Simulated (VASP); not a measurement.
Input of a VASP 6.6.1 run:

The input INCAR:

```
ALGO     = Normal         # electronic algorithm
EDIFF    = 1E-6           # SCF threshold, eV
ENCUT    = 400            # plane-wave cutoff, eV
GGA      = PE             # functional
GGA_COMPAT= False        
ISIF     = 2              # what is computed and relaxed
ISMEAR   = -1             # smearing method
IVDW     = 12             # dispersion correction
LASPH    = True           # aspherical terms in the spheres
LCHARG   = True           # write CHGCAR
LELF     = True           # ELF
LREAL    = False          # projectors in reciprocal space
LVHAR    = True         
LWAVE    = False          # write WAVECAR
NBANDS   = 70             # bands
NELM     = 120            # most SCF steps
PREC     = Accurate       # precision mode
SIGMA    = 0.05           # smearing width, eV
```

Contents of KPOINTS:

```
k-points
0
Gamma
  1 1 1
```

File POSCAR:

```
Cl
1.0
    7.8297350000      0.0000000000      0.0000000000
    0.0000000000      7.8297350000      0.0000000000
    0.0000000000      0.0000000000      7.8297350000
Cl
16
Direct
    0.3124371387      0.7049919314      0.0952011786
    0.4416624573      0.8791868435     -0.0535139440
    0.7599618633      1.0211839864      0.8094654545
    0.8011893123      0.7590678356      0.9185112906
    0.2663563965      0.1563271298      0.4434505127
    0.5022009046      0.2549128419      0.5158156694
    1.0350286440      0.4877304277      0.9036959744
    0.9661374236      0.2693705470      0.8669003485
    0.8433363326      0.8693780824      0.3231654711
    0.8078051173      0.6311324713      0.3786590478
    0.2121400022      0.5635184333      0.5566982791
    0.2696642990      0.8005890365      0.5342198682
    0.8343066528      0.2662669937      0.5707089704
    0.8570532719      0.2595617859      0.2973536141
    0.4706161831      0.3468572053      1.1283140489
    0.4872578702      0.3299856253      0.8610763966
```

Potentials or basis: VASP PAW PBE potentials, release 64 (Cl).

Launch:

```sh
$ cat potpaw_PBE.64/Cl/POTCAR > POTCAR
$ mpirun -np 1 vasp_gam > vasp.out
```

(1) Predict the pressure.

(2) What does it give for the dispersion energy per atom?

## Answers

(1) 2.2 GPa.

(2) -0.143 eV.

Caveat: the k points lie up to 0.80 Å⁻¹ apart, too coarse for converged energies, forces and pressures.

The PBE+D3(BJ) single point behind this (16 atoms in its input) took 32 s of wall time on one MPI rank of Intel Xeon 8481C. The host was shared with other jobs.
